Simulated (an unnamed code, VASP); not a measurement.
**One calculation of GaBAs2, two programs**

File POSCAR:

```
GaBAs2
1.0
    1.8762865532      1.1164686746      6.1299096617
   -1.8187926369      1.0168862904      6.1299096617
   -0.0574939163     -2.1333549651      6.1299096617
B Ga As
1 1 2
Direct
    1.0017467318     -0.0044085022     -0.0030895915
    0.4916172146      0.5069878826      0.4992548920
    0.3672461750      0.3660179255      0.3674214887
    0.8893898786      0.8814026941      0.8864132109
```

The input INCAR.step1:

```
SYSTEM = GaBAs2
PREC = Accurate ; ENCUT = 520
ISMEAR = -1 ; SIGMA = 0.02
LREAL = .False. ; LASPH = .True.
NELM = 100 ; NBANDS = 21
GGA = PE ; ALGO = Normal
EDIFF = 1E-4 ; LWAVE = .True.
LCHARG = .False.
```

Contents of INCAR.step2:

```
SYSTEM = GaBAs2
PREC = Accurate ; ENCUT = 520
EDIFF = 1E-6 ; ISMEAR = -1
SIGMA = 0.02 ; LREAL = .False.
LASPH = .True. ; NELM = 100
ALGO = Normal ; ISIF = 2
LWAVE = .False. ; LCHARG = .True.
METAGGA = R2SCAN ; LMIXTAU = .True.
LELF = .True. ; LVHAR = .True.
NBANDS = 21 ; ISTART = 1
```

Contents of KPOINTS:

```
Automatic mesh
0
Gamma
  8 8 8
  0 0 0
```

Input for the unnamed code:

```yaml
crystal:
  lattice:
    - [1.8762865532, 1.1164686746, 6.1299096617]
    - [-1.8187926369, 1.0168862904, 6.1299096617]
    - [-0.0574939163, -2.1333549651, 6.1299096617]
  atoms:
    - { symbol: B, position: [1.0017467318, -0.0044085022, -0.0030895915] }
    - { symbol: Ga, position: [0.4916172146, 0.5069878826, 0.499254892] }
    - { symbol: As, position: [0.367246175, 0.3660179255, 0.3674214887] }
    - { symbol: As, position: [0.8893898786, 0.8814026941, 0.8864132109] }
kpoints:
  mp_grid: { grid: [8, 8, 8] }
  band_path:
    path:
      - [0.0, 0.0, 0.0]
      - [-0.5, -0.5, -0.5]
      - [-0.5, -0.1868534372, -0.8131465628]
      - [-0.1868534372, 0.1868534372, -0.5]
      - [0.0, 0.0, -0.5]
      - [0.0, 0.3434267186, -0.3434267186]
      - [-0.3434267186, 0.0, -0.6565732814]
      - [-0.5, 0.0, -0.5]
    npoints: 1
hamiltonian:
  xc: r2scan
scf:
  occupations: { method: fermi_dirac, width: 0.02 }
  n_extra_bands: 5
output:
  forces: true
  stress: true
  eigenvalues: true
```

Change from the starting cell: shear_xy strain +5.4%.

Alike in both runs: task single point; functional r2SCAN; k mesh 8 × 8 × 8; occupations fermi-dirac, width 0.02 eV; no spin polarisation.

|  | VASP | unnamed code |
| --- | --- | --- |
| version | VASP 6.6.1 | unnamed code |
| potentials or method | VASP PAW PBE potentials, release 64 (B, Ga_d, As) | plane waves, PAW |
| plane-wave cutoff (eV) | 520 | 500 |
| valence electrons in the cell | 26 | 46 |

```tsv
	VASP	unnamed code	unnamed code less VASP
pressure (GPa)	0.3	0.2	-0.13
traceless stress, the component that is largest in VASP (GPa)	-3.67	-3.67	-0.003
rms of the force components (eV/Å)	0.007	0.000	-0.0071
```

VASP's potentials were made for PBE, not for r2SCAN. Atom by atom the forces differ by 0.007 eV/Å (rms over components). With one functional, cell and mesh, what is left measures potentials, basis and numerics. VASP's potentials hold 26 valence electrons a cell and the unnamed code's 46, so a difference there can come from the potentials and not from the codes.

Time and hardware:

|  | unnamed code | VASP |
| --- | --- | --- |
| wall time | 40 s | not given |
| run on | 4 threads | 1 core |
| processor | not recorded | Intel Xeon Platinum 8375C (Ice Lake) |
| launch command | `dft run input.yaml --threads 4 --pin off --max-ram 3686MiB --backend cpu --events-out ev --progress --plain --runs-dir out` | `mpirun -np 1 vasp_std > vasp.out` |

Each run was timed once on a shared host, so it is rough. A time includes anything else that the run computed. The unnamed code was a development build.
